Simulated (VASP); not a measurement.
## CrO2: single point with PBE

The system is CrO2.

```
CELL_PARAMETERS angstrom
4.42100 0.00000 0.00000
0.00000 4.42100 0.00000
0.00000 0.00000 2.91600
ATOMIC_POSITIONS crystal
Cr 0.00000 0.00000 0.00000
Cr 0.50000 0.50000 0.50000
O 0.30240 0.30240 0.00000
O 0.69760 0.69760 0.00000
O 0.80240 0.19760 0.50000
O 0.19760 0.80240 0.50000
```

* Program: VASP 6.6.1
* Task: single point
* Functional: PBE
* Potentials or basis: VASP PAW PBE potentials, release 64 (Cr_pv, O)
* Cutoff: 600 eV
* k mesh: 2 × 2 × 3
* Occupations: fermi-dirac, width 0.1 eV
* Spin: collinear spin
* Starting moments: [1.9, 1.9, -0.08, -0.08, -0.08, -0.08] μB
* Dipole correction: no
* Further INCAR settings: ALGO = Normal; EDIFF = 1e-06; NBANDS = 37

```json
{
 "Pressure": "3.3 GPa",
 "Largest force": "0.112 eV/Å",
 "Band gap on the k mesh": "zero (filled and empty bands overlap)",
 "Net moment": "4.00 μB per cell",
 "Site moments": "Cr +2.10; O -0.08 μB",
 "Valence electrons inside the program's atomic spheres": "Cr 10.86; O 5.04"
}
```

Forces in eV/Å, atoms in the order of the input:
```
Cr   0.000  0.000  0.000
Cr   0.000  0.000  0.000
O    0.079  0.079  0.000
O   -0.079 -0.079  0.000
O    0.079 -0.079  0.000
O   -0.079  0.079  0.000
```

Levels at points of the mesh, in eV from the Fermi level:
Spin up:
| k point | band 24 | band 25 | band 26 | band 27 | band 28 | band 29 |
| --- | --- | --- | --- | --- | --- | --- |
| (0.00, 0.00, 0.00) | -1.22 | -1.22 | -1.21 | -0.63 | 1.06 | 1.14 |
| (0.50, 0.00, 0.00) | -0.87 | -0.37 | -0.37 | 0.28 | 0.28 | 3.28 |
| (0.50, 0.50, 0.00) | -1.58 | -1.19 | -1.19 | 0.85 | 0.85 | 2.70 |
Spin down:
```csv
k point,band 18,band 19,band 20,band 21,band 22,band 23,band 24,band 25,band 26,band 27
"(0.00, 0.00, 0.00)",-3.47,-1.75,-1.40,-1.40,-0.95,0.84,0.88,1.14,1.14,1.19
"(0.50, 0.00, 0.00)",-4.31,-2.92,-2.92,-1.76,-1.76,1.54,1.54,1.75,1.75,1.98
"(0.50, 0.50, 0.00)",-3.26,-2.58,-2.58,-2.23,-2.23,0.89,0.89,1.16,1.16,2.28
```

Wall time 36 s on 1 thread of Intel(R) Xeon(R) Processor (Emerald Rapids) (shared host), peak memory 0.2 GiB.

Caveat: the k points lie up to 0.72 Å⁻¹ apart, too coarse for converged energies and pressures of a metal; semilocal functionals often make such compounds metallic where correlation or magnetic order opens a gap, which also shifts bond lengths. With open d or f shells a metallic result of PBE can be an artefact of self-interaction; +U or a hybrid may open a gap.
